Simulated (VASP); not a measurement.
# C in VASP: further runs, part 2 of 3

VASP 6.6.1.

## 4. Electric field gradients, LDA (zz strain of +2 %)

INCAR

```
PREC = Accurate ; ENCUT = 520
EDIFF = 1E-8 ; ISMEAR = -1
SIGMA = 0.03 ; LREAL = F
LASPH = T ; NELM = 120
ALGO = Normal ; ISIF = 2
LWAVE = F ; LCHARG = F
LEFG = T ; NBANDS = 11
GGA_COMPAT = F
```

KPOINTS

```
regular mesh
0
Gamma
  16 16 16
```

POSCAR

```
C
1.0
    0.0000000000      1.7834000000      1.8190680000
    1.7834000000      0.0000000000      1.8190680000
    1.7834000000      1.7834000000      0.0000000000
C
2
Direct
    0.5000000000      0.5000000000      0.5000000000
    0.7500000000      0.7500000000      0.7500000000
```

Potentials or basis: VASP PAW LDA potentials, release 64 (C).

On the command line:

```console
cat potpaw_LDA.64/C/POTCAR > POTCAR
mpirun -np 1 vasp_std > vasp.out
```

OUTCAR:

```text
PREC = Accurate
   ENCUT = 520
   EDIFF = 1E-8
   ISMEAR = -1
   LREAL = F
   LASPH = T
   NELM = 120
   ISIF = 2

 ion  position               nearest neighbor table
   1  0.500  0.500  0.500-   2 1.55   2 1.55   2 1.55   2 1.55
   2  0.750  0.750  0.750-   1 1.55   1 1.55   1 1.55   1 1.55

  LATTYP: Found a body centered tetragonal cell.
 ALAT       =     2.5221084671
 C/A-ratio  =     1.4424978336

  Lattice vectors:

 A1 = (  -1.7834000000,   0.0000000000,   1.8190680000)
 A2 = (   1.7834000000,   0.0000000000,   1.8190680000)
 A3 = (   0.0000000000,   1.7834000000,  -1.8190680000)

Analysis of symmetry for initial positions (statically):
=====================================================================
 Subroutine PRICEL returns:
 Original cell was already a primitive cell.

 Routine SETGRP: Setting up the symmetry group for a
 body centered tetragonal supercell.

 Subroutine GETGRP returns: Found 16 space group operations
 (whereof  8 operations were pure point group operations)
 out of a pool of 16 trial point group operations.

The static configuration has the point symmetry D_2d.
 The point group associated with its full space group is D_4h.

Analysis of symmetry for dynamics (positions and initial velocities):
=====================================================================
 Subroutine PRICEL returns:
 Original cell was already a primitive cell.

 Routine SETGRP: Setting up the symmetry group for a
 body centered tetragonal supercell.

 Subroutine GETGRP returns: Found 16 space group operations
 (whereof  8 operations were pure point group operations)
 out of a pool of 16 trial point group operations.

The dynamic configuration has the point symmetry D_2d.
 The point group associated with its full space group is D_4h.

 Subroutine INISYM returns: Found 16 space group operations
 (whereof  8 operations are pure point group operations),
 and found     1 'primitive' translations

----------------------------------------------------------------------------------------

                                     Primitive cell

  volume of cell :      11.5711

  direct lattice vectors                    reciprocal lattice vectors
     0.000000000  1.783400000  1.819068000    -0.280363351  0.280363351  0.274866030
     1.783400000  0.000000000  1.819068000     0.280363351 -0.280363351  0.274866030
     1.783400000  1.783400000  0.000000000     0.280363351  0.280363351 -0.274866030

  length of vectors
     2.547454406  2.547454406  2.522108467     0.482450569  0.482450569  0.482450569

  position of ions in fractional coordinates (direct lattice)
     0.500000000  0.500000000  0.500000000
     0.750000000  0.750000000  0.750000000

  ion indices of the primitive-cell ions
   primitive index   ion index
                 1           1
                 2           2

----------------------------------------------------------------------------------------

 KPOINTS: regular mesh
[... 77 lines left out ...]
   TEBEG  =    0.0;   TEEND  =   0.0 temperature during run
   PSTRESS=    0.0 pullay stress
   NELECT =       8.0000    total number of electrons
   NUPDOWN=      -1.0000    fix difference up-down
   EMIN   =  10.00;   EMAX   =-10.00  energy-range for DOS
   EFERMI =   0.00;   METHOD = LEGACY
   ISMEAR =    -1;   SIGMA  =   0.03  broadening in eV -4-tet -1-fermi 0-gaus
   EFERMI_NEDOS =   21; number of points for ismear=-14 and -15
   IALGO  =     38    algorithm
   IMIX   =      4    mixing-type and parameters
     AMIX     =   0.40;   BMIX     =  1.00
     AMIX_MAG =   1.60;   BMIX_MAG =  1.00
  volume/ion in A,a.u.               =       5.79        39.04
  Fermi-wavevector in a.u.,A,eV,Ry     =   1.447591  2.735551 28.511294  2.095521
  Thomas-Fermi vector in A             =   2.565529
   LORBIT       =      0    0 simple, 1 ext, 2 COOP (PROOUT), +10 PAW based schemes
   GGA     = CA    functional components
   LHFCALC =     F    Hartree Fock is set to
   AEXX    =    0.0000 exact exchange contribution
   IVDW    =     0    specifies the selected vdW correction
   LEPSILON=     F    determine dielectric tensor
   LRPA    =     F    only Hartree local field effects (RPA)
 non-spin polarized calculation
  energy-cutoff  :      520.00
  volume of cell :       11.57
 maximum number of plane-waves:       331
   NGX =  9   NGY =  9   NGZ =  9

 number of electron       8.0000000 magnetization

 Free energy of the ion-electron system (eV)
  ---------------------------------------------------
  ext. energy  EPLUGINS =         0.00000000
  ---------------------------------------------------
  free energy    TOTEN  =       -20.20468439 eV

  energy without entropy =      -20.20468439  energy(sigma->0) =      -20.20468439

 E-fermi :  10.1613     XC(G=0): -13.4042

 val. band max:        9.5360464088   @ k =   0.0000   0.0000   0.0000
 cond. band min:      13.3364807721   @ k =   0.3750   0.0000   0.3750
 fundamental gap:      3.8004343633
 Fermi energy:        10.1613044539

 k-point     1 :       0.0000    0.0000    0.0000
  band No.  band energies     occupation
      1     -11.6199      2.00000
      2       9.2356      2.00000
      3       9.5360      2.00000
      4       9.5360      2.00000
      5      14.8468      0.00000
      6      14.8468      0.00000
      7      15.0851      0.00000
      8      22.5355      0.00000
      9      28.1859      0.00000
     10      35.2715      0.00000
     11      35.8121      0.00000
[... 309 lines left out ...]
 k-point    24 :      -0.0625    0.0625    0.0000
  band No.  band energies     occupation
      1     -11.3318      2.00000
      2       8.1124      2.00000
      3       8.2230      2.00000
      4       9.3724      2.00000
      5      15.1351      0.00000
      6      15.5721      0.00000
      7      16.2027      0.00000
      8      22.7135      0.00000
      9      28.6526      0.00000
     10      32.7172      0.00000
     11      33.8215      0.00000

 [... further k-points ...]
[... 5 lines left out ...]
  --------------------------------------------------------------------------------------
  -------------------------------------------------------------------------------------
  Total       -0.9844106     -0.9844106     -2.3054003      0.0000000      0.0000000      0.0000000
  in kB     -136.3045738   -136.3045738   -319.2129287      0.0000000      0.0000000      0.0000000
  external PRESSURE =    -197.2740254 kB  Pullay stress =       0.0000000 kB

 VOLUME and BASIS-vectors are now :
 -----------------------------------------------------------------------------
  energy-cutoff  :      520.00
  volume of cell :       11.57
      direct lattice vectors                 reciprocal lattice vectors
     0.000000000  1.783400000  1.819068000    -0.280363351  0.280363351  0.274866030
     1.783400000  0.000000000  1.819068000     0.280363351 -0.280363351  0.274866030
     1.783400000  1.783400000  0.000000000     0.280363351  0.280363351 -0.274866030

 POSITION                                       TOTAL-FORCE (eV/Angst)
 -----------------------------------------------------------------------------------
      1.78340      1.78340      1.81907        -0.000000     -0.000000     -0.000000
      2.67510      2.67510      2.72860         0.000000      0.000000      0.000000
 -----------------------------------------------------------------------------------
    total drift:                                0.000000     -0.000000      0.000000

  FREE ENERGIE OF THE ION-ELECTRON SYSTEM (eV)
  ---------------------------------------------------
  free  energy   TOTEN  =       -20.2046843898 eV

  energy  without entropy=      -20.2046843898  energy(sigma->0) =      -20.20468439

 Electric field gradients (V/A^2)
---------------------------------------------------------------------
 ion       V_xx      V_yy      V_zz      V_xy      V_xz      V_yz
---------------------------------------------------------------------
   1      -0.384    -0.384     0.768    -0.000     0.000     0.000
   2      -0.384    -0.384     0.768    -0.000     0.000     0.000
---------------------------------------------------------------------

 Electric field gradients after diagonalization (V/A^2)
 (convention: |V_zz| > |V_xx| > |V_yy|)
----------------------------------------------------------------------
 ion       V_xx      V_yy      V_zz     asymmetry (V_yy - V_xx)/ V_zz
----------------------------------------------------------------------
   1      -0.384    -0.384     0.768       0.000
   2      -0.384    -0.384     0.768       0.000
----------------------------------------------------------------------

           NMR quadrupolar parameters

 Cq : quadrupolar parameter    Cq=e*Q*V_zz/h
 eta: asymmetry parameters     (V_yy - V_xx)/ V_zz
 Q  : nuclear electric quadrupole moment in mb (millibarn)
----------------------------------------------------------------------
 ion       Cq(MHz)       eta       Q (mb)
----------------------------------------------------------------------
   1       0.002       0.000       1.000
   2       0.002       0.000       1.000
----------------------------------------------------------------------
```

Wall time 39 s (1 thread of Intel Xeon (Emerald Rapids), shared host); peak memory 0.14 GiB.

Results:

```
Free energy                             : -20.2047 eV
Pressure                                : -19.7 GPa
Band gap on the k mesh                  : 3.80 eV (least direct gap 5.31 eV)
Largest electric field gradient by atom : C +0.8 V/Å²
```

Levels at points of the mesh, in eV from the valence-band top:
```
           k point  band 1  band 2  band 3  band 4  band 5  band 6  band 7  band 8
(0.00, 0.00, 0.00)  -21.16   -0.30    0.00    0.00    5.31    5.31    5.55   13.00
(0.50, 0.00, 0.00)  -15.43  -13.24   -3.01   -2.66    7.93    8.28    8.82   15.13
(0.50, 0.50, 0.00)  -12.77  -12.77   -6.08   -6.08    4.87    4.87   16.16   16.16
(0.50, 0.00, 0.50)  -12.47  -12.47   -6.37   -6.37    4.41    4.41   16.24   16.24
```

Electric field gradients, principal values (V/Å²):
```
atom   least  middle  greatest (by size)
 1 C  -0.384  -0.384               0.768
 2 C  -0.384  -0.384               0.768
```

Caveat: the cell differs from its parent crystal (zz strain of +2 %); the stress differs along the axes, from -32 to -14 GPa; without QUAD_EFG the Cq values of the log hold for a quadrupole moment of 1 mb, not for the nuclei. A k mesh can miss the band edges.

## 5. Electric field gradients, LDA (equal xy, yz and zx shear strains of +2 %)

INCAR

```
PREC = Accurate
ENCUT = 1000
EDIFF = 1E-8
ISMEAR = -1
SIGMA = 0.03
LREAL = False
LASPH = True
NELM = 120
ALGO = Normal
ISIF = 2
LWAVE = False
LCHARG = False
LEFG = True
NBANDS = 11
GGA_COMPAT = False
```

KPOINTS

```
Automatic mesh
0
Gamma
  16 16 16
```

POSCAR

```
C
1.0
    0.0356680000      1.8012340000      1.8012340000
    1.8012340000      0.0356680000      1.8012340000
    1.8012340000      1.8012340000      0.0356680000
C
2
Direct
    0.5000000000      0.5000000000      0.5000000000
    0.7500000000      0.7500000000      0.7500000000
```

Potentials or basis: VASP PAW LDA potentials, release 64 (C_h).

On the command line:

```console
cat potpaw_LDA.64/C_h/POTCAR > POTCAR
mpirun -np 1 vasp_std > vasp.out
```

OUTCAR:

```text
PREC = Accurate
   ENCUT = 1000
   EDIFF = 1E-8
   ISMEAR = -1
   LREAL = False
   LASPH = True
   NELM = 120
   ISIF = 2

 ion  position               nearest neighbor table
   1  0.500  0.500  0.500-
   2  0.750  0.750  0.750-

  LATTYP: Found a trigonal (rhomboedric) cell.
 ALAT       =     2.5475792533
 COS(alpha) =     0.5197000882

  Lattice vectors:

 A1 = (   0.0356680000,   1.8012340000,   1.8012340000)
 A2 = (   1.8012340000,   0.0356680000,   1.8012340000)
 A3 = (   1.8012340000,   1.8012340000,   0.0356680000)

Analysis of symmetry for initial positions (statically):
=====================================================================
 Subroutine PRICEL returns:
 Original cell was already a primitive cell.

 Routine SETGRP: Setting up the symmetry group for a
 trigonal (rhombohedral) supercell.

[... 524 lines left out ...]
  energy-cutoff  :     1000.00
  volume of cell :       11.34
      direct lattice vectors                 reciprocal lattice vectors
     0.035668000  1.801234000  1.801234000    -0.285971728  0.280418879  0.280418879
     1.801234000  0.035668000  1.801234000     0.280418879 -0.285971728  0.280418879
     1.801234000  1.801234000  0.035668000     0.280418879  0.280418879 -0.285971728

 POSITION                                       TOTAL-FORCE (eV/Angst)
 -----------------------------------------------------------------------------------
      1.81907      1.81907      1.81907         0.023143      0.023143      0.023143
      2.72860      2.72860      2.72860        -0.023143     -0.023143     -0.023143
 -----------------------------------------------------------------------------------
    total drift:                                0.000000      0.000000     -0.000000

  FREE ENERGIE OF THE ION-ELECTRON SYSTEM (eV)
  ---------------------------------------------------
  free  energy   TOTEN  =       -20.2324624263 eV

  energy  without entropy=      -20.2324624263  energy(sigma->0) =      -20.23246243

 Electric field gradients (V/A^2)
---------------------------------------------------------------------
 ion       V_xx      V_yy      V_zz      V_xy      V_xz      V_yz
---------------------------------------------------------------------
   1      -0.000    -0.000    -0.000     2.167     2.167     2.167
   2      -0.000    -0.000    -0.000     2.167     2.167     2.167
---------------------------------------------------------------------

 Electric field gradients after diagonalization (V/A^2)
 (convention: |V_zz| > |V_xx| > |V_yy|)
----------------------------------------------------------------------
 ion       V_xx      V_yy      V_zz     asymmetry (V_yy - V_xx)/ V_zz
----------------------------------------------------------------------
   1      -2.167    -2.167     4.334       0.000
   2      -2.167    -2.167     4.334       0.000
----------------------------------------------------------------------

           NMR quadrupolar parameters

 Cq : quadrupolar parameter    Cq=e*Q*V_zz/h
 eta: asymmetry parameters     (V_yy - V_xx)/ V_zz
 Q  : nuclear electric quadrupole moment in mb (millibarn)
----------------------------------------------------------------------
 ion       Cq(MHz)       eta       Q (mb)
----------------------------------------------------------------------
   1       0.010       0.000       1.000
   2       0.010       0.000       1.000
----------------------------------------------------------------------
```

OSZICAR:

```text
N       E                     dE             d eps       ncg     rms          rms(c)
DAV:   1     0.132407070917E+02    0.13241E+02   -0.69458E+03  9198   0.118E+03
DAV:   2    -0.199030451264E+02   -0.33144E+02   -0.31549E+02 12749   0.181E+02
DAV:   3    -0.210015644325E+02   -0.10985E+01   -0.10952E+01 11100   0.272E+01
DAV:   4    -0.210045484360E+02   -0.29840E-02   -0.29838E-02  9889   0.160E+00
DAV:   5    -0.210045521912E+02   -0.37551E-05   -0.37551E-05 10626   0.594E-02    0.492E+00
DAV:   6    -0.204347590190E+02    0.56979E+00   -0.30150E-01  9607   0.384E+00    0.264E+00
DAV:   7    -0.202326090187E+02    0.20215E+00   -0.36390E-01 10301   0.419E+00    0.355E-01
DAV:   8    -0.202324768212E+02    0.13220E-03   -0.87654E-03  9843   0.874E-01    0.296E-02
DAV:   9    -0.202324611755E+02    0.15646E-04   -0.47996E-05 10658   0.583E-02    0.143E-02
DAV:  10    -0.202324624535E+02   -0.12780E-05   -0.36759E-06 10220   0.172E-02    0.286E-03
DAV:  11    -0.202324624310E+02    0.22532E-07   -0.23580E-07 10540   0.460E-03    0.596E-04
DAV:  12    -0.202324624263E+02    0.46894E-08   -0.11260E-08  7954   0.101E-03
   1 F= -.20232462E+02 E0= -.20232462E+02  d E =-.410024E-10
```

Wall time 2.1 min (1 thread of AMD EPYC 7R13 (Zen 3), shared host); peak memory 0.19 GiB.

Results:

```yaml
Free_energy: -20.2325 eV
Pressure: -11.5 GPa
Largest_force: 0.040 eV/Å
Band_gap_on_the_k_mesh: 4.05 eV (least direct gap 4.88 eV)
Largest_electric_field_gradient_by_atom: C +4.3 V/Å²
```

Forces in eV/Å, atoms in the order of the input:
```
C    0.023  0.023  0.023
C   -0.023 -0.023 -0.023
```

Stress tensor (GPa, compression positive):
```
-11.52 -10.91 -10.91
-10.91 -11.52 -10.91
-10.91 -10.91 -11.52
```

Electric field gradients, principal values (V/Å²):
```tsv
atom	least	middle	greatest (by size)
1 C	-2.167	-2.167	4.334
2 C	-2.167	-2.167	4.334
```

Caveat: the cell differs from its parent crystal (equal xy, yz and zx shear strains of +2 %); the cell stands under tension; without QUAD_EFG the Cq values of the log hold for a quadrupole moment of 1 mb, not for the nuclei. A k mesh can miss the band edges.

(Continued in part 3 of 3.)
